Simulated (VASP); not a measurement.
# Ta: electric field gradients with PBE

Ta:

```xyz
1
Lattice="2.7596 0.0000 0.0000 0.0000 2.7596 0.0000 0.0000 0.0000 2.7596" Properties=species:S:1:pos:R:3 pbc="T T T"
Ta    0.0000    0.0000    0.0000
```

This cell differs from its parent crystal: volume scaled by 1.02.

* Program: VASP 6.6.1
* Task: electric field gradients
* Functional: PBE
* Potentials or basis: VASP PAW PBE potentials, release 64 (Ta_pv)
* Cutoff: 400 eV
* k mesh: 13 × 13 × 13
* Occupations: fermi-dirac, width 0.03 eV
* Spin: no spin polarisation
* Dipole correction: no
* Further INCAR settings: ALGO = Normal; EDIFF = 1e-08; NBANDS = 12

```
Pressure : -2.7 GPa
```

Levels at points of the mesh, in eV from the Fermi level:
```
           k point  band 3  band 4  band 5  band 6  band 7  band 8  band 9  band 10
(0.00, 0.00, 0.00)  -33.47   -7.16   -2.51   -2.51    6.00    6.00    6.00    14.33
```

Wall time 7.2 s on 1 thread of Intel(R) Xeon(R) Platinum 8375C CPU @ 2.90GHz (Ice Lake), on a shared host, peak memory 0.12 GiB.

Caveat: without QUAD_EFG the Cq values of the log hold for a quadrupole moment of 1 mb, not for the nuclei; spin-orbit coupling is left out, which moves the levels of the heavy elements.
